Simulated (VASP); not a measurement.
A run of VASP 6.6.1:

File INCAR:

```
SYSTEM = NbAl2N3
PREC = Accurate
ENCUT = 600
EDIFF = 1E-7
ISMEAR = 0
SIGMA = 0.15
LREAL = .False.
LASPH = .True.
NELM = 120
ALGO = Normal
ISIF = 3
LWAVE = .False.
LCHARG = .False.
GGA = PE
IBRION = 2
NSW = 36
EDIFFG = -0.08
GGA_COMPAT = .False.
NELMIN = 4
```

The input KPOINTS:

```
regular mesh
0
Gamma
  3 3 3
  0 0 0
```

POSCAR

```
NbAl2N3
1.0
    2.3849077900     -3.9960681600      0.0000000000
    2.3849077900      3.9960681600      0.0000000000
    0.0000000000      0.0000000000      3.7454549400
Al Nb N
2 1 3
Direct
    0.0000000000      0.5000000000      0.5000000000
    0.5000000000      0.0000000000      0.5000000000
    0.5000000000      0.5000000000      0.0000000000
    0.1601293000      0.8398707000      0.0000000000
    0.8398707000      0.1601293000      0.0000000000
    0.0000000000      0.0000000000      0.5000000000
```

Potentials or basis: VASP PAW PBE potentials, release 64 (Al, Nb_sv, N).

Run with:

```bash
$ cat potpaw_PBE.64/Al/POTCAR potpaw_PBE.64/Nb_sv/POTCAR potpaw_PBE.64/N/POTCAR > POTCAR
$ mpirun -np 1 vasp_std > vasp.out
```

Hardware: 1 thread of Intel Xeon 8481C (shared host).

Question: How long does it take, and how much memory?

Answer: It took 7.2 min on 1 thread of Intel Xeon 8481C, with other jobs on the host, peak memory 0.24 GiB. Counts: scf iterations 288, k points 8, ion steps 26.
